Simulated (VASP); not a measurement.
Wanted: the native input for a VASP 6.6.1 run.

- Task: single point
- Functional: PBE-based screened hybrid with 25 % exact exchange
- Potentials or basis: VASP PAW PBE potentials, release 64 (Ti_sv, Te)
- Cutoff: 520 eV
- k mesh: 4 × 4 × 4
- Occupations: fermi-dirac, width 0.05 eV
- Spin: no spin polarisation
- Dipole correction: no
- Grid for exact exchange (PRECFOCK): Normal
- Share of exact exchange: 0.25
- Further INCAR settings: ALGO = Normal; EDIFF = 1e-07; NBANDS = 16
- Screening parameter: 0.3 1/Å

Crystal: TiTe.

```
Ti Te
1.0
     3.39872    0.00000    0.00000
     0.00000    3.39872    0.00000
     0.00000    0.00000    3.39872
Ti Te
1 1
Direct
  0.00000 0.00000 0.00000
  0.50000 0.50000 0.50000
```

One way to write it, as run:

POSCAR

```
TiTe
1.0
    3.3987159155      0.0000000000      0.0000000000
    0.0000000000      3.3987159155      0.0000000000
    0.0000000000      0.0000000000      3.3987159155
Ti Te
1 1
Direct
    0.0000000000      0.0000000000      0.0000000000
    0.5000000000      0.5000000000      0.5000000000
```

INCAR.step1

```
  PREC = Accurate
  ENCUT = 520
  EDIFF = 1E-5
  ISMEAR = -1
  SIGMA = 0.05
  LREAL = F
  LASPH = T
  NELM = 60
  ALGO = Normal
  ISIF = 2
  LWAVE = T
  NBANDS = 16
  GGA = PE
```

INCAR.step2

```
  PREC = Accurate
  ENCUT = 520
  EDIFF = 1E-7
  ISMEAR = -1
  SIGMA = 0.05
  LREAL = F
  LASPH = T
  NELM = 60
  ALGO = Normal
  ISIF = 2
  LWAVE = F
  LCHARG = T
  GGA = PE
  LHFCALC = T
  AEXX = 0.25
  HFSCREEN = 0.3
  PRECFOCK = Normal
  LELF = T
  LVHAR = T
  NBANDS = 16
  ISTART = 1
```

KPOINTS

```
regular mesh
0
Gamma
  4 4 4
```

Potentials or basis: VASP PAW PBE potentials, release 64 (Ti_sv, Te).

Run with:

```console
$ cat potpaw_PBE.64/Ti_sv/POTCAR potpaw_PBE.64/Te/POTCAR > POTCAR
$ cp INCAR.step1 INCAR
$ mpirun -np 1 vasp_std > vasp.out
$ cp INCAR.step2 INCAR
$ mpirun -np 1 vasp_std > vasp.out
```

Results of the run:

```yaml
Pressure: -0.3 GPa
Band_gap_on_the_k_mesh: zero (bands 9 and 10 overlap by 2.83 eV)
```

Caveat: the k points lie up to 0.46 Å⁻¹ apart, too coarse for converged energies and pressures of a metal; the PAW data sets were made with another functional, which shifts forces and pressure a little; spin-orbit coupling is left out, which moves the levels of the heavy elements.

Run time: 11 min on 1 thread of Intel(R) Xeon(R) Platinum 8259CL CPU @ 2.50GHz (Skylake/Cascade Lake), with other jobs on the host, peak memory 0.27 GiB.
